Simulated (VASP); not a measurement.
# Sr2PrF3 (P6/mmm) in VASP: single point with PBE

Aim: the single point of Sr2PrF3 with PBE.

All numbers are computed with VASP 6.6.1; they aren't measurements. Logs are shortened: lines on timing, memory, paths and dates and some standing lists are left out, and cuts for length are marked.

## (1) The cell of the first run

It takes space group P6/mmm (No. 191, hexagonal). Conventional cell: a = 6.399 Å, b = 6.399 Å, c = 3.587 Å, α = 90.00°, β = 90.00°, γ = 120.00°. Within 3.4 Å of Sr (site symmetry -6m2) lie 6 F at 2.57 Å. Pr (site symmetry 6/mmm) has 2 Pr at 3.59 Å and 12 F at 3.67 Å and 6 Sr at 3.69 Å within 4.7 Å. Within 3.4 Å of F (site symmetry mmm) lie 4 Sr at 2.57 Å and 4 F at 3.20 Å.

The cell was generated, and may not be a known phase.

## (2) Single point, PBE

INCAR

```
SYSTEM = Sr2PrF3
ALGO = All
EDIFF = 1E-6
ENCUT = 800
GGA = PE
GGA_COMPAT = .FALSE.
ISEARCH = 1
ISIF = 2
ISMEAR = 0
KPAR = 4
LASPH = .TRUE.
LCHARG = .TRUE.
LMAXMIX = 6
LREAL = .FALSE.
LVHAR = .TRUE.
LWAVE = .FALSE.
NBANDS = 36
NELM = 300
PREC = Accurate
SIGMA = 0.1
```

KPOINTS

```
k-points
0
G
  3 3 6
  0 0 0
```

POSCAR

```
Sr2PrF3
1.0
    6.3988094300      0.0000000000      0.0000000000
   -3.1994047200      5.5415315200      0.0000000000
    0.0000000000      0.0000000000      3.5873304300
Sr Pr F
2 1 3
Direct
    0.3333333300      0.6666666700      0.5000000000
    0.6666666700      0.3333333300      0.5000000000
    0.0000000000      0.0000000000      0.5000000000
    0.0000000000      0.5000000000      0.0000000000
    0.5000000000      0.0000000000      0.0000000000
    0.5000000000      0.5000000000      0.0000000000
```

Potentials or basis: VASP PAW PBE potentials, release 64 (Sr_sv, Pr, F).

On the command line:

```
$ cat potpaw_PBE.64/Sr_sv/POTCAR potpaw_PBE.64/Pr/POTCAR potpaw_PBE.64/F/POTCAR > POTCAR
$ mpirun -np 4 vasp_std > vasp.out
```

OUTCAR:

```text
SYSTEM = Sr2PrF3
   EDIFF = 1E-6
   ENCUT = 800
   GGA = PE
   ISIF = 2
   ISMEAR = 0
   LASPH = .TRUE.
   LREAL = .FALSE.
   NELM = 300
   PREC = Accurate

 ion  position               nearest neighbor table
   1  0.333  0.667  0.500-   4 2.57   4 2.57   5 2.57   5 2.57   6 2.57   6 2.57   2 3.69   2 3.69
                             3 3.69   3 3.69   3 3.69   2 3.69
   2  0.667  0.333  0.500-   4 2.57   4 2.57   5 2.57   5 2.57   6 2.57   6 2.57   1 3.69   1 3.69
                             3 3.69   3 3.69   3 3.69   1 3.69
   3  0.000  0.000  0.500-   1 3.69   2 3.69   2 3.69   1 3.69   2 3.69   1 3.69
   4  0.000  0.500  0.000-   1 2.57   2 2.57   1 2.57   2 2.57
   5  0.500  0.000  0.000-   1 2.57   2 2.57   1 2.57   2 2.57
   6  0.500  0.500  0.000-   1 2.57   2 2.57   1 2.57   2 2.57

  LATTYP: Found a hexagonal cell.
 ALAT       =     6.3988094300
 C/A-ratio  =     0.5606246708

  Lattice vectors:

 A1 = (   6.3988094300,   0.0000000000,   0.0000000000)
 A2 = (  -3.1994047200,   5.5415315200,   0.0000000000)
 A3 = (   0.0000000000,   0.0000000000,   3.5873304300)

Analysis of symmetry for initial positions (statically):
=====================================================================
 Subroutine PRICEL returns:
 Original cell was already a primitive cell.

 Routine SETGRP: Setting up the symmetry group for a
 hexagonal supercell.

 Subroutine GETGRP returns: Found 24 space group operations
 (whereof 24 operations were pure point group operations)
 out of a pool of 24 trial point group operations.

The static configuration has the point symmetry D_6h.

Analysis of symmetry for dynamics (positions and initial velocities):
=====================================================================
 Subroutine PRICEL returns:
 Original cell was already a primitive cell.

 Routine SETGRP: Setting up the symmetry group for a
 hexagonal supercell.

 Subroutine GETGRP returns: Found 24 space group operations
 (whereof 24 operations were pure point group operations)
 out of a pool of 24 trial point group operations.

The dynamic configuration has the point symmetry D_6h.

 Subroutine INISYM returns: Found 24 space group operations
 (whereof 24 operations are pure point group operations),
 and found     1 'primitive' translations

----------------------------------------------------------------------------------------

                                     Primitive cell

  volume of cell :     127.2039

  direct lattice vectors                    reciprocal lattice vectors
     6.398809430  0.000000000  0.000000000     0.156279072  0.090227764  0.000000000
    -3.199404720  5.541531520  0.000000000     0.000000000  0.180455529  0.000000000
     0.000000000  0.000000000  3.587330430     0.000000000  0.000000000  0.278758821

  length of vectors
     6.398809430  6.398809432  3.587330430     0.180455529  0.180455529  0.278758821

  position of ions in fractional coordinates (direct lattice)
     0.333333330  0.666666670  0.500000000
     0.666666670  0.333333330  0.500000000
     0.000000000  0.000000000  0.500000000
     0.000000000  0.500000000  0.000000000
     0.500000000  0.000000000  0.000000000
     0.500000000  0.500000000  0.000000000

  ion indices of the primitive-cell ions
   primitive index   ion index
                 1           1
                 2           2
                 3           3
                 4           4
                 5           5
                 6           6

----------------------------------------------------------------------------------------

 KPOINTS: k-points

Automatic generation of k-mesh.
 Grid dimensions read from file:
 generate k-points for:    3    3    6

 Generating k-lattice:

  Cartesian coordinates                     Fractional coordinates (reciprocal lattice)
     0.052093024  0.030075921  0.000000000     0.333333333  0.000000000  0.000000000
     0.000000000  0.060151843  0.000000000     0.000000000  0.333333333  0.000000000
     0.000000000  0.000000000  0.046459803     0.000000000  0.000000000  0.166666667

  Length of vectors
     0.060151843  0.060151843  0.046459803

  Shift w.r.t. Gamma in fractional coordinates (k-lattice)
     0.000000000  0.000000000  0.000000000

 Subroutine IBZKPT returns following result:
 ===========================================

 Found     12 irreducible k-points:

 Following reciprocal coordinates:
            Coordinates               Weight
  0.000000  0.000000  0.000000      1.000000
  0.333333  0.000000  0.000000      6.000000
  0.333333  0.333333  0.000000      2.000000
  0.000000  0.000000  0.166667      2.000000
  0.333333  0.000000  0.166667     12.000000
  0.333333  0.333333  0.166667      4.000000
  0.000000  0.000000  0.333333      2.000000
  0.333333  0.000000  0.333333     12.000000
  0.333333  0.333333  0.333333      4.000000
  0.000000  0.000000  0.500000      1.000000
  0.333333  0.000000  0.500000      6.000000
  0.333333  0.333333  0.500000      2.000000
   k-points           NKPTS =     12   k-points in BZ     NKDIM =     12   number of bands    NBANDS=     36
   number of dos      NEDOS =    301   number of ions     NIONS =      6
   total plane-waves  NPLWV = 129600
   dimension x,y,z NGX =    60 NGY =   60 NGZ =   36
   dimension x,y,z NGXF=   120 NGYF=  120 NGZF=   72
   ions per type =               2   1   3
   NGX,Y,Z   is equivalent  to a cutoff of  15.59, 15.59, 16.68 a.u.
   NGXF,Y,Z  is equivalent  to a cutoff of  31.18, 31.18, 33.37 a.u.
 SYSTEM =  Sr2PrF3
   PREC   = accura    normal or accurate (medium, high low for compatibility)
   ISTART =      0    job   : 0-new  1-cont  2-samecut
   ICHARG =      2    charge: 1-file 2-atom 10-const
   ISPIN  =      1    spin polarized calculation?
   LNONCOLLINEAR =      F non collinear calculations
   LSORBIT =      F    spin-orbit coupling
   LASPH  =      T    aspherical Exc in radial PAW
   ENCUT  =  800.0 eV  58.80 Ry    7.67 a.u.  14.76 14.76  8.27*2*pi/ulx,y,z
   NELM   =    300;   NELMIN=  2; NELMDL= -5     # of ELM steps
   EDIFF  = 0.1E-05   stopping-criterion for ELM
   LREAL  =      F    real-space projection
   EDIFFG = 0.1E-04   stopping-criterion for IOM
   NSW    =      0    number of steps for IOM
   IBRION =     -1    ionic relax: 0-MD 1-quasi-New 2-CG
   NFREE  =      0    steps in history (QN), initial steepest desc. (CG)
   ISIF   =      2    stress and relaxation
   ISYM   =      2    0-nonsym 1-usesym 2-fastsym
   POTIM  = 0.5000    time-step for ionic-motion
   TEBEG  =    0.0;   TEEND  =   0.0 temperature during run
   PSTRESS=    0.0 pullay stress
   NELECT =      54.0000    total number of electrons
   NUPDOWN=      -1.0000    fix difference up-down
   EMIN   =  10.00;   EMAX   =-10.00  energy-range for DOS
   EFERMI =   0.00;   METHOD = LEGACY
   ISMEAR =     0;   SIGMA  =   0.10  broadening in eV -4-tet -1-fermi 0-gaus
   EFERMI_NEDOS =   21; number of points for ismear=-14 and -15
   IALGO  =     58    algorithm
   IMIX   =      4    mixing-type and parameters
     AMIX     =   0.40;   BMIX     =  1.00
     AMIX_MAG =   1.60;   BMIX_MAG =  1.00
  volume/ion in A,a.u.               =      21.20       143.07
  Fermi-wavevector in a.u.,A,eV,Ry     =   1.230380  2.325081 20.596978  1.513835
  Thomas-Fermi vector in A             =   2.365231
   LORBIT       =      0    0 simple, 1 ext, 2 COOP (PROOUT), +10 PAW based schemes
   GGA     = PE    functional components
   LHFCALC =     F    Hartree Fock is set to
   AEXX    =    0.0000 exact exchange contribution
   IVDW    =     0    specifies the selected vdW correction
   LEPSILON=     F    determine dielectric tensor
   LRPA    =     F    only Hartree local field effects (RPA)
 non-spin polarized calculation
 Gauss-broadening in eV      SIGMA  =   0.10
  energy-cutoff  :      800.00
  volume of cell :      127.20
 maximum number of plane-waves:      6604
 NGX is ok and might be reduce to    60

 number of electron      54.0000005 magnetization

 Free energy of the ion-electron system (eV)
  ---------------------------------------------------
  ext. energy  EPLUGINS =         0.00000000
  ---------------------------------------------------
  free energy    TOTEN  =       -26.34640376 eV

  energy without entropy =      -26.14667314  energy(sigma->0) =      -26.24653845

 E-fermi :   4.7830     XC(G=0):  -9.4102

 val. band max:        4.7704139112   @ k =   0.3333   0.3333   0.3333
 cond. band min:       4.7872623628   @ k =   0.3333   0.0000   0.0000
 fundamental gap:      0.0168484516
 Fermi energy:         4.7829952923

 k-point     1 :       0.0000    0.0000    0.0000
  band No.  band energies     occupation
      1     -31.5844      2.00000
      2     -31.4950      2.00000
      3     -31.4801      2.00000
      4     -20.4589      2.00000
      5     -20.4589      2.00000
      6     -20.3997      2.00000
[... 28 lines left out ...]
     35       5.3143      0.00000
     36       6.5658      0.00000

 k-point     2 :       0.3333    0.0000    0.0000
  band No.  band energies     occupation
      1     -31.5577      2.00000
      2     -31.5096      2.00000
      3     -31.4927      2.00000
      4     -20.4598      2.00000
      5     -20.4463      2.00000
      6     -20.4124      2.00000
[... 28 lines left out ...]
     35       5.3253      0.00000
     36       5.8621      0.00000

 k-point     3 :       0.3333    0.3333    0.0000
  band No.  band energies     occupation
      1     -31.5320      2.00000
      2     -31.5142      2.00000
      3     -31.5142      2.00000
      4     -20.4593      2.00000
      5     -20.4298      2.00000
      6     -20.4298      2.00000
[... 28 lines left out ...]
     35       5.2021      0.00000
     36       6.5178      0.00000

 k-point     4 :       0.0000    0.0000    0.1667
  band No.  band energies     occupation
      1     -31.5676      2.00000
      2     -31.4792      2.00000
      3     -31.4685      2.00000
      4     -20.4573      2.00000
      5     -20.4307      2.00000
      6     -20.4307      2.00000
[... 28 lines left out ...]
     35       5.5081      0.00000
     36       6.5382      0.00000

 k-point     5 :       0.3333    0.0000    0.1667
  band No.  band energies     occupation
      1     -31.5416      2.00000
      2     -31.4944      2.00000
      3     -31.4799      2.00000
      4     -20.4516      2.00000
      5     -20.4360      2.00000
      6     -20.4315      2.00000
[... 28 lines left out ...]
     35       5.4040      0.00000
     36       5.7981      0.00000

 k-point     6 :       0.3333    0.3333    0.1667
  band No.  band energies     occupation
      1     -31.5152      2.00000
      2     -31.5004      2.00000
      3     -31.5004      2.00000
      4     -20.4440      2.00000
      5     -20.4440      2.00000
      6     -20.4312      2.00000
[... 28 lines left out ...]
     35       5.4272      0.00000
     36       6.1450      0.00000

 k-point     7 :       0.0000    0.0000    0.3333
  band No.  band energies     occupation
      1     -31.5338      2.00000
      2     -31.4473      2.00000
      3     -31.4450      2.00000
      4     -20.5722      2.00000
      5     -20.3730      2.00000
      6     -20.3730      2.00000
[... 28 lines left out ...]
     35       5.9101      0.00000
     36       5.9101      0.00000

 k-point     8 :       0.3333    0.0000    0.3333
  band No.  band energies     occupation
      1     -31.5091      2.00000
      2     -31.4641      2.00000
      3     -31.4533      2.00000
      4     -20.5313      2.00000
      5     -20.4165      2.00000
      6     -20.3734      2.00000
[... 28 lines left out ...]
     35       5.5234      0.00000
     36       5.5692      0.00000

 k-point     9 :       0.3333    0.3333    0.3333
  band No.  band energies     occupation
      1     -31.4813      2.00000
      2     -31.4727      2.00000
      3     -31.4727      2.00000
      4     -20.4745      2.00000
      5     -20.4745      2.00000
      6     -20.3735      2.00000
[... 28 lines left out ...]
     35       5.4146      0.00000
     36       5.4146      0.00000

 k-point    10 :       0.0000    0.0000    0.5000
  band No.  band energies     occupation
      1     -31.5167      2.00000
      2     -31.4332      2.00000
      3     -31.4312      2.00000
      4     -20.6296      2.00000
      5     -20.3435      2.00000
      6     -20.3435      2.00000
[... 28 lines left out ...]
     35       6.1798      0.00000
     36       6.1815      0.00000

 k-point    11 :       0.3333    0.0000    0.5000
  band No.  band energies     occupation
      1     -31.4927      2.00000
      2     -31.4492      2.00000
      3     -31.4395      2.00000
      4     -20.5719      2.00000
      5     -20.4072      2.00000
      6     -20.3437      2.00000
[... 28 lines left out ...]
     35       5.5118      0.00000
     36       5.6176      0.00000

 k-point    12 :       0.3333    0.3333    0.5000
  band No.  band energies     occupation
      1     -31.4642      2.00000
      2     -31.4587      2.00000
      3     -31.4587      2.00000
      4     -20.4908      2.00000
      5     -20.4908      2.00000
      6     -20.3440      2.00000
[... 28 lines left out ...]
     35       5.2726      0.00000
     36       5.2726      0.00000

------------------------ aborting loop because EDIFF is reached ----------------------------------------

  FORCE on cell =-STRESS in cart. coord.  units (eV):
  Direction    XX          YY          ZZ          XY          YZ          ZX
  --------------------------------------------------------------------------------------
  -------------------------------------------------------------------------------------
  Total        3.9472158      3.9472158      0.5271601     -0.0000000     -0.0000000      0.0000000
  in kB       49.7165622     49.7165622      6.6397655     -0.0000000     -0.0000000      0.0000000
  external PRESSURE =      35.3576300 kB  Pullay stress =       0.0000000 kB

 VOLUME and BASIS-vectors are now :
 -----------------------------------------------------------------------------
  energy-cutoff  :      800.00
  volume of cell :      127.20
      direct lattice vectors                 reciprocal lattice vectors
     6.398809430  0.000000000  0.000000000     0.156279072  0.090227764  0.000000000
    -3.199404720  5.541531520  0.000000000     0.000000000  0.180455529  0.000000000
     0.000000000  0.000000000  3.587330430     0.000000000  0.000000000  0.278758821

 POSITION                                       TOTAL-FORCE (eV/Angst)
 -----------------------------------------------------------------------------------
     -0.00000      3.69435      1.79367        -0.000000      0.000000     -0.000000
      3.19940      1.84718      1.79367         0.000000     -0.000000      0.000000
      0.00000      0.00000      1.79367        -0.000000      0.000000      0.000000
     -1.59970      2.77077      0.00000        -0.000000      0.000000      0.000000
      3.19940      0.00000      0.00000        -0.000000      0.000000      0.000000
      1.59970      2.77077      0.00000        -0.000000      0.000000      0.000000
 -----------------------------------------------------------------------------------
    total drift:                                0.000000     -0.000000     -0.000000

  FREE ENERGIE OF THE ION-ELECTRON SYSTEM (eV)
  ---------------------------------------------------
  free  energy   TOTEN  =       -26.3464037573 eV

  energy  without entropy=      -26.1466626628  energy(sigma->0) =      -26.24653321
```

It took 11 min on 4 MPI ranks of Intel Xeon Platinum 8375C at 2.90GHz (Ice Lake), shared host; peak memory 0.51 GiB.

Results:

```
Free energy            : -26.3464 eV
Pressure               : 3.5 GPa
Band gap on the k mesh : zero (bands 27 and 28 overlap by 0.07 eV)
```

Caveat: the k points lie up to 0.38 Å⁻¹ apart; spin-orbit coupling is left out, which moves the levels of the heavy elements; the run has no spin polarisation; semilocal functionals describe open f shells poorly, which spoils levels, moments and volumes. With open d or f shells a metallic result of PBE can be an artefact of self-interaction; +U or a hybrid may open a gap.
